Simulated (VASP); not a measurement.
Write the native input for VASP 6.6.1 that does the following.

- Task: single point
- Functional: r2SCAN
- Potentials or basis: VASP PAW PBE potentials, release 64 (Be, Te)
- Cutoff: 660 eV
- k mesh: 8 × 8 × 8
- Occupations: gaussian, width 0.01 eV
- Spin: no spin polarisation
- Dipole correction: no
- Further INCAR settings: ALGO = Normal; EDIFF = 1e-06; NBANDS = 11

Crystal: BeTe.

```xyz
2
Lattice="0.0000 2.8364 2.8004 2.8364 0.0000 2.8004 2.8364 2.8364 0.0000" Properties=species:S:1:pos:R:3 pbc="T T T"
Be    0.0000    0.0000    0.0000
Te    1.4182    1.4182    1.4002
```

One way to write it, as run:

POSCAR

```
BeTe
1.0
    0.0000000000      2.8364345078      2.8003884957
    2.8364345078      0.0000000000      2.8003884957
    2.8364345078      2.8364345078      0.0000000000
Be Te
1 1
Direct
    0.0000000000      0.0000000000      0.0000000000
    0.2500000000      0.2500000000      0.2500000000
```

INCAR.step1

```
PREC = Accurate ; ENCUT = 660
ISMEAR = 0 ; SIGMA = 0.01
LREAL = F ; LASPH = T
NELM = 120 ; NBANDS = 11
GGA = PE ; ALGO = Normal
EDIFF = 1E-5 ; LWAVE = T
LCHARG = F ; GGA_COMPAT = F
```

INCAR.step2

```
PREC = Accurate ; ENCUT = 660
EDIFF = 1E-6 ; ISMEAR = 0
SIGMA = 0.01 ; LREAL = F
LASPH = T ; NELM = 120
ALGO = Normal ; ISIF = 2
LWAVE = F ; LCHARG = F
METAGGA = R2SCAN ; LMIXTAU = T
NBANDS = 11 ; ISTART = 1
GGA_COMPAT = F
```

KPOINTS

```
regular mesh
0
Gamma
  8 8 8
```

Potentials or basis: VASP PAW PBE potentials, release 64 (Be, Te).

The run is started by

```sh
$ cat potpaw_PBE.64/Be/POTCAR potpaw_PBE.64/Te/POTCAR > POTCAR
$ cp INCAR.step1 INCAR
$ mpirun -np 1 vasp_std > vasp.out
$ cp INCAR.step2 INCAR
$ mpirun -np 1 vasp_std > vasp.out
```

Results of the run:

The pressure is 0.4 GPa. The band gap on the k mesh is 2.25 eV (least direct gap 3.96 eV).

Caveat: the PAW data sets were made with another functional, which shifts forces and pressure a little; spin-orbit coupling is left out, which moves the levels of the heavy elements.

It took 3.7 min on 1 thread of Intel Xeon 8259CL (shared host), peak memory 0.24 GiB.
